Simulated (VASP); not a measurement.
# N (Pa-3) in VASP: notebook

The runs below take N through single point, relaxation of cell and atoms, with RPBE.

Program: VASP 6.6.1. These are calculated values, not measurements. Logs are shortened: lines on timing, memory, paths and dates and some standing lists are left out, and cuts for length are marked.

**1. The cell of the first run**

The structure is cubic, space group Pa-3 (No. 205). Conventional cell: a = 6.307 Å, b = 6.307 Å, c = 6.307 Å, α = 90.00°, β = 90.00°, γ = 90.00°. N (site symmetry 3) has 1 N at 1.11 Å within 1.5 Å.

**2. Single point, RPBE**

Contents of INCAR:

```
PREC = Accurate
ENCUT = 520
EDIFF = 1E-6
ISMEAR = -1
SIGMA = 0.05
LREAL = False
LASPH = True
NELM = 60
ALGO = Normal
ISIF = 2
LWAVE = False
LCHARG = False
GGA = RP
NBANDS = 30
```

Contents of KPOINTS:

```
regular mesh
0
Gamma
  3 3 3
```

Contents of POSCAR:

```
N
1.0
    6.3069673912      0.0000000000      0.0000000000
    0.0000000000      6.3069673912      0.0000000000
    0.0000000000      0.0000000000      6.3069673912
N
8
Direct
    0.0506201394      0.0506201394      0.0506201394
    0.4493798606      0.9493798606      0.5506201394
    0.5506201394      0.4493798606      0.9493798606
    0.9493798606      0.5506201394      0.4493798606
    0.9493798606      0.9493798606      0.9493798606
    0.5506201394      0.0506201394      0.4493798606
    0.4493798606      0.5506201394      0.0506201394
    0.0506201394      0.4493798606      0.5506201394
```

Potentials or basis: VASP PAW PBE potentials, release 64 (N).

Launch:

```sh
$ cat potpaw_PBE.64/N/POTCAR > POTCAR
$ mpirun -np 1 vasp_std > vasp.out
```

OUTCAR:

```text
PREC = Accurate
   ENCUT = 520
   EDIFF = 1E-6
   ISMEAR = -1
   LREAL = False
   LASPH = True
   NELM = 60
   ISIF = 2
   GGA = RP

 ion  position               nearest neighbor table
   1  0.051  0.051  0.051-   5 1.11
   2  0.449  0.949  0.551-   6 1.11
   3  0.551  0.449  0.949-   7 1.11
   4  0.949  0.551  0.449-   8 1.11
   5  0.949  0.949  0.949-   1 1.11
   6  0.551  0.051  0.449-   2 1.11
   7  0.449  0.551  0.051-   3 1.11
   8  0.051  0.449  0.551-   4 1.11

  LATTYP: Found a simple cubic cell.
 ALAT       =     6.3069673912

  Lattice vectors:

 A1 = (   6.3069673912,   0.0000000000,   0.0000000000)
 A2 = (   0.0000000000,   6.3069673912,   0.0000000000)
 A3 = (   0.0000000000,   0.0000000000,   6.3069673912)

Analysis of symmetry for initial positions (statically):
=====================================================================
 Subroutine PRICEL returns:
 Original cell was already a primitive cell.

 Routine SETGRP: Setting up the symmetry group for a
 simple cubic supercell.

 Subroutine GETGRP returns: Found 24 space group operations
 (whereof  6 operations were pure point group operations)
 out of a pool of 48 trial point group operations.

The static configuration has the point symmetry S_6 .
 The point group associated with its full space group is T_h .

Analysis of symmetry for dynamics (positions and initial velocities):
=====================================================================
 Subroutine PRICEL returns:
 Original cell was already a primitive cell.

 Routine SETGRP: Setting up the symmetry group for a
 simple cubic supercell.

 Subroutine GETGRP returns: Found 24 space group operations
 (whereof  6 operations were pure point group operations)
 out of a pool of 48 trial point group operations.

The dynamic configuration has the point symmetry S_6 .
 The point group associated with its full space group is T_h .

 Subroutine INISYM returns: Found 24 space group operations
 (whereof  6 operations are pure point group operations),
 and found     1 'primitive' translations

----------------------------------------------------------------------------------------

                                     Primitive cell

  volume of cell :     250.8775

  direct lattice vectors                    reciprocal lattice vectors
     6.306967391  0.000000000  0.000000000     0.158554807  0.000000000  0.000000000
     0.000000000  6.306967391  0.000000000     0.000000000  0.158554807  0.000000000
     0.000000000  0.000000000  6.306967391     0.000000000  0.000000000  0.158554807

  length of vectors
     6.306967391  6.306967391  6.306967391     0.158554807  0.158554807  0.158554807

  position of ions in fractional coordinates (direct lattice)
     0.050620139  0.050620139  0.050620139
     0.449379861  0.949379861  0.550620139
     0.550620139  0.449379861  0.949379861
     0.949379861  0.550620139  0.449379861
     0.949379861  0.949379861  0.949379861
     0.550620139  0.050620139  0.449379861
     0.449379861  0.550620139  0.050620139
     0.050620139  0.449379861  0.550620139

  ion indices of the primitive-cell ions
   primitive index   ion index
                 1           1
                 2           2
                 3           3
                 4           4
                 5           5
                 6           6
                 7           7
                 8           8

----------------------------------------------------------------------------------------

 KPOINTS: regular mesh

Automatic generation of k-mesh.
 Grid dimensions read from file:
 generate k-points for:    3    3    3

 Generating k-lattice:

  Cartesian coordinates                     Fractional coordinates (reciprocal lattice)
     0.052851602  0.000000000  0.000000000     0.333333333  0.000000000  0.000000000
     0.000000000  0.052851602  0.000000000     0.000000000  0.333333333  0.000000000
     0.000000000  0.000000000  0.052851602     0.000000000  0.000000000  0.333333333

  Length of vectors
     0.052851602  0.052851602  0.052851602

  Shift w.r.t. Gamma in fractional coordinates (k-lattice)
     0.000000000  0.000000000  0.000000000

 Subroutine IBZKPT returns following result:
 ===========================================

 Found      4 irreducible k-points:

 Following reciprocal coordinates:
            Coordinates               Weight
  0.000000  0.000000  0.000000      1.000000
  0.333333  0.000000  0.000000      6.000000
  0.333333  0.333333  0.000000     12.000000
  0.333333  0.333333  0.333333      8.000000
   k-points           NKPTS =      4   k-points in BZ     NKDIM =      4   number of bands    NBANDS=     30
   number of dos      NEDOS =    301   number of ions     NIONS =      8
   total plane-waves  NPLWV = 110592
   dimension x,y,z NGX =    48 NGY =   48 NGZ =   48
   dimension x,y,z NGXF=    96 NGYF=   96 NGZF=   96
   ions per type =               8
   NGX,Y,Z   is equivalent  to a cutoff of  12.65, 12.65, 12.65 a.u.
   NGXF,Y,Z  is equivalent  to a cutoff of  25.30, 25.30, 25.30 a.u.
 SYSTEM =  unknown system
   PREC   = accura    normal or accurate (medium, high low for compatibility)
   ISTART =      0    job   : 0-new  1-cont  2-samecut
   ICHARG =      2    charge: 1-file 2-atom 10-const
   ISPIN  =      1    spin polarized calculation?
   LNONCOLLINEAR =      F non collinear calculations
   LSORBIT =      F    spin-orbit coupling
   LASPH  =      T    aspherical Exc in radial PAW
   ENCUT  =  520.0 eV  38.22 Ry    6.18 a.u.  11.73 11.73 11.73*2*pi/ulx,y,z
   NELM   =     60;   NELMIN=  2; NELMDL= -5     # of ELM steps
   EDIFF  = 0.1E-05   stopping-criterion for ELM
   LREAL  =      F    real-space projection
   EDIFFG = 0.1E-04   stopping-criterion for IOM
   NSW    =      0    number of steps for IOM
   IBRION =     -1    ionic relax: 0-MD 1-quasi-New 2-CG
   NFREE  =      0    steps in history (QN), initial steepest desc. (CG)
   ISIF   =      2    stress and relaxation
   ISYM   =      2    0-nonsym 1-usesym 2-fastsym
   POTIM  = 0.5000    time-step for ionic-motion
   TEBEG  =    0.0;   TEEND  =   0.0 temperature during run
   PSTRESS=    0.0 pullay stress
   NELECT =      40.0000    total number of electrons
   NUPDOWN=      -1.0000    fix difference up-down
   EMIN   =  10.00;   EMAX   =-10.00  energy-range for DOS
   EFERMI =   0.00;   METHOD = LEGACY
   ISMEAR =    -1;   SIGMA  =   0.05  broadening in eV -4-tet -1-fermi 0-gaus
   EFERMI_NEDOS =   21; number of points for ismear=-14 and -15
   IALGO  =     38    algorithm
   IMIX   =      4    mixing-type and parameters
     AMIX     =   0.40;   BMIX     =  1.00
     AMIX_MAG =   1.60;   BMIX_MAG =  1.00
  volume/ion in A,a.u.               =      31.36       211.63
  Fermi-wavevector in a.u.,A,eV,Ry     =   0.887716  1.677541 10.721941  0.788040
  Thomas-Fermi vector in A             =   2.009051
   LORBIT       =      0    0 simple, 1 ext, 2 COOP (PROOUT), +10 PAW based schemes
   GGA     = RP    functional components
   LHFCALC =     F    Hartree Fock is set to
   AEXX    =    0.0000 exact exchange contribution
   IVDW    =     0    specifies the selected vdW correction
   LEPSILON=     F    determine dielectric tensor
   LRPA    =     F    only Hartree local field effects (RPA)
 non-spin polarized calculation
  energy-cutoff  :      520.00
  volume of cell :      250.88
 maximum number of plane-waves:      6764
 NGX is ok and might be reduce to    48

 number of electron      39.9999986 magnetization

 Free energy of the ion-electron system (eV)
  ---------------------------------------------------
  ext. energy  EPLUGINS =         0.00000000
  ---------------------------------------------------
  free energy    TOTEN  =       -65.27759480 eV

  energy without entropy =      -65.27759480  energy(sigma->0) =      -65.27759480

 E-fermi :  -6.2814     XC(G=0):  -5.3519

 val. band max:       -7.5642098669   @ k =   0.3333   0.0000   0.0000
 cond. band min:       0.1217185061   @ k =   0.0000   0.0000   0.0000
 fundamental gap:      7.6859283729
 Fermi energy:        -6.2813900141

 k-point     1 :       0.0000    0.0000    0.0000
  band No.  band energies     occupation
      1     -25.7940      2.00000
      2     -25.7793      2.00000
      3     -25.7793      2.00000
      4     -25.7793      2.00000
      5     -11.0554      2.00000
      6     -11.0554      2.00000
[... 22 lines left out ...]
     29       2.3690      0.00000
     30       4.9021      0.00000

 k-point     2 :       0.3333    0.0000    0.0000
  band No.  band energies     occupation
      1     -25.7903      2.00000
      2     -25.7831      2.00000
      3     -25.7793      2.00000
      4     -25.7793      2.00000
      5     -11.0547      2.00000
      6     -11.0546      2.00000
[... 22 lines left out ...]
     29       2.6390      0.00000
     30       3.6131      0.00000

 k-point     3 :       0.3333    0.3333    0.0000
  band No.  band energies     occupation
      1     -25.7876      2.00000
      2     -25.7820      2.00000
      3     -25.7820      2.00000
      4     -25.7802      2.00000
      5     -11.0528      2.00000
      6     -11.0469      2.00000
[... 22 lines left out ...]
     29       2.8962      0.00000
     30       3.8210      0.00000

 k-point     4 :       0.3333    0.3333    0.3333
  band No.  band energies     occupation
      1     -25.7857      2.00000
      2     -25.7821      2.00000
      3     -25.7820      2.00000
      4     -25.7820      2.00000
      5     -11.0503      2.00000
      6     -11.0503      2.00000
[... 22 lines left out ...]
     29       3.1454      0.00000
     30       3.9117      0.00000

------------------------ aborting loop because EDIFF is reached ----------------------------------------

  FORCE on cell =-STRESS in cart. coord.  units (eV):
  Direction    XX          YY          ZZ          XY          YZ          ZX
  --------------------------------------------------------------------------------------
  -------------------------------------------------------------------------------------
  Total        2.3685096      2.3685096      2.3685096      0.0000000      0.0000000      0.0000000
  in kB       15.1259956     15.1259956     15.1259956      0.0000000      0.0000000      0.0000000
  external PRESSURE =      15.1259956 kB  Pullay stress =       0.0000000 kB

 VOLUME and BASIS-vectors are now :
 -----------------------------------------------------------------------------
  energy-cutoff  :      520.00
  volume of cell :      250.88
      direct lattice vectors                 reciprocal lattice vectors
     6.306967391  0.000000000  0.000000000     0.158554807  0.000000000  0.000000000
     0.000000000  6.306967391  0.000000000     0.000000000  0.158554807  0.000000000
     0.000000000  0.000000000  6.306967391     0.000000000  0.000000000  0.158554807

 POSITION                                       TOTAL-FORCE (eV/Angst)
 -----------------------------------------------------------------------------------
      0.31926      0.31926      0.31926         1.006179      1.006179      1.006179
      2.83422      5.98771      3.47274        -1.006179     -1.006179      1.006179
      3.47274      2.83422      5.98771         1.006179     -1.006179     -1.006179
      5.98771      3.47274      2.83422        -1.006179      1.006179     -1.006179
      5.98771      5.98771      5.98771        -1.006179     -1.006179     -1.006179
      3.47274      0.31926      2.83422         1.006179      1.006179     -1.006179
      2.83422      3.47274      0.31926        -1.006179      1.006179      1.006179
      0.31926      2.83422      3.47274         1.006179     -1.006179      1.006179
 -----------------------------------------------------------------------------------
    total drift:                                0.000000      0.000000      0.000000

  FREE ENERGIE OF THE ION-ELECTRON SYSTEM (eV)
  ---------------------------------------------------
  free  energy   TOTEN  =       -65.2775947959 eV

  energy  without entropy=      -65.2775947959  energy(sigma->0) =      -65.27759480
```

It took 15 s on 1 thread of Intel Xeon 6975P-C (Granite Rapids), shared host; peak memory 0.3 GiB.

Results:

```yaml
Free_energy: -65.2776 eV
Pressure: 1.5 GPa
Largest_force: 1.743 eV/Å
Band_gap_on_the_k_mesh: 7.69 eV (least direct gap 7.69 eV)
```

Forces on the atoms (eV/Å):
```
N    1.006  1.006  1.006
N   -1.006 -1.006  1.006
N    1.006 -1.006 -1.006
N   -1.006  1.006 -1.006
N   -1.006 -1.006 -1.006
N    1.006  1.006 -1.006
N   -1.006  1.006  1.006
N    1.006 -1.006  1.006
```

Caveat: the standard files for N, O and F lose accuracy on very short bonds; this functional lacks dispersion, which holds the molecules together, so the pressure and a relaxed volume are unreliable; the PAW data sets were made with another functional, which shifts forces and pressure a little; an odd mesh through Γ misses points on the zone boundary, where band edges can lie.

[end of part 1 of 2]
